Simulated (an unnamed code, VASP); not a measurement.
**Ca in VASP and in the unnamed code**

INCAR

```
SYSTEM = Ca
AGGAC = 0.0 ; ALDAC = 0.0
ALGO = Fast ; EDIFF = 1E-7
ENCUT = 520 ; GGA = PE
ISIF = 2 ; ISMEAR = 1
ISPIN = 2 ; LASPH = .TRUE.
LCHARG = .FALSE. ; LORBIT = 11
LREAL = .FALSE. ; LWAVE = .FALSE.
MAGMOM = 0.5 ; NBANDS = 15
NELM = 150 ; PREC = Accurate
SIGMA = 0.05
```

Contents of KPOINTS:

```
k-points
0
G
  9 9 9
  0 0 0
```

The input POSCAR:

```
Ca
1.0
   -2.2387560000      2.1912570000      2.3053220000
    2.1693490000     -2.1712010000      2.2154890000
    2.2015050000      2.1339500000     -2.2851830000
Ca
1
Direct
    0.5000000000      0.5000000000      0.0000000000
```

Contents of input.yaml:

```yaml
crystal:
  lattice:
    - [-2.238756, 2.191257, 2.305322]
    - [2.169349, -2.171201, 2.215489]
    - [2.201505, 2.13395, -2.285183]
  atoms:
    - { symbol: Ca, position: [0.5, 0.5, 0.0], spin: 0.5 }
hamiltonian:
  xc: { exchange: pbe, correlation: none }
  pseudopotentials: { kind: paw, source: jth }
magnetization:
  spin_polarized: true
kpoints:
  mp_grid: { grid: [9, 9, 9] }
scf:
  occupations: { method: methfessel_paxton, width: 0.05 }
  n_extra_bands: 6
output:
  forces: true
  stress: true
  eigenvalues: true
  dos: { projected: true, de: 0.05, nscf_kmesh: { grid: [14, 14, 14] } }
  write_density: true
  write_potential: true
  elf: true
  volumetric_format: npy
```

Change from the starting cell: cell strained at random at fixed volume.

Alike in both runs: functional PBE exchange alone; k mesh 9 × 9 × 9; occupations methfessel-paxton of order 1, width 0.05 eV; collinear spin.

|  | VASP | unnamed code |
| --- | --- | --- |
| version | VASP 6.6.1 | unnamed code |
| potentials or method | VASP PAW PBE potentials, release 64 (Ca_sv) | JTH PAW |
| plane-wave cutoff (eV) | 520 | 870 |
| valence electrons in the cell | 10 | 10 |
| task | single point | projected density of states |

```csv
,VASP,unnamed code,unnamed code less VASP
gap on the k mesh at the Fermi level (eV),none,none,-
pressure (GPa),2.2,2.2,-0.02
"traceless stress, the component that is largest in VASP (GPa)",0.54,0.54,0.000
net moment per atom (μB),0.29,0.29,0.000
size of the moment on the site where the two differ most (μB),0.06,0.13,+0.070
```

VASP's potentials were made for PBE, not for PBE exchange alone. Site moments also hang on the region over which each program counts them. A gap of «none» marks a metal or a gap that the smearing closes. With one functional, cell and mesh, what is left measures potentials, basis and numerics.

Run times:

|  | VASP | unnamed code |
| --- | --- | --- |
| wall time | not given | 5.5 min |
| run on | 1 core | 1 thread |
| processor | Intel Xeon Platinum 8559C (Emerald Rapids) | Arm Neoverse N1 |
| launch command | `mpirun -np 1 vasp_std > vasp.out` | `dft run input.yaml --threads 1 --pin off --max-ram 2560MiB --backend cpu --events-out ev --progress --plain --runs-dir out` |

Each time is that of a single run on a shared host, so it is rough. A run may also have computed things that aren't shown. The unnamed code was a development build.
